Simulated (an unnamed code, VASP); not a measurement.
Two plane-wave programs on Mg3CdS2

```
Mg Cd S
1.0
     3.62086    0.00000    0.00000
    -1.81043    3.13575    0.00000
     0.00000    0.00000   21.55291
Mg Cd S
6 2 4
Direct
  0.66667 0.33333 0.85771
  0.00000 0.00000 0.00000
  0.33333 0.66667 0.14229
  0.00000 0.00000 0.50000
  0.33333 0.66667 0.35771
  0.66667 0.33333 0.64229
  0.00000 0.00000 0.25000
  0.00000 0.00000 0.75000
  0.33333 0.66667 0.92904
  0.66667 0.33333 0.07096
  0.33333 0.66667 0.57096
  0.66667 0.33333 0.42904
```

Alike in both runs: functional PBE; k mesh 12 × 12 × 2; occupations gaussian, width 0.1 eV; no spin polarisation.

The unnamed code relaxed the structure, and its values are those at the end. VASP's run is a single point on that final structure, the one shown.

|  | VASP | unnamed code |
| --- | --- | --- |
| version | VASP 6.6.1 | unnamed code |
| potentials or method | VASP PAW PBE potentials, release 64 (Mg, Cd, S) | scalar-relativistic, plane waves, PAW |
| plane-wave cutoff (eV) | 520 | 420 |
| valence electrons in the cell | 60 | 124 |

VASP gave:

| Quantity | Value |
| --- | --- |
| gap on the k mesh at the Fermi level (eV) | none |
| pressure (GPa) | -0.2 |
| rms of the force components (eV/Å) | 0.004 |

Task: What did the unnamed code give for the same quantities?

Result: gap on the k mesh at the Fermi level (eV): none; pressure (GPa): 0.0; rms of the force components (eV/Å): 0.001.

A gap of «none» marks a metal or a gap that the smearing closes. The functional is the same, so the differences come from potentials, cutoffs and numerics. VASP's potentials hold 60 valence electrons a cell and the unnamed code's 124, so a difference there can come from the potentials and not from the codes.

Run times:

|  | unnamed code | VASP |
| --- | --- | --- |
| wall time | 98 s | not given |
| run on | 1 thread | 1 core |
| processor | Intel Xeon 6975P-C (Granite Rapids) | Intel Xeon 8259CL |
| launch command | `dft run input.yaml --threads 1 --pin off --max-ram 2560MiB --backend cpu --events-out ev --progress --plain --runs-dir out` | `mpirun -np 1 vasp_std > vasp.out` |

Each run was timed once on a shared host, so it is rough. The unnamed code's time covers its whole relaxation, of 4 steps. The unnamed code was a development build. These times show the scale of the cost.
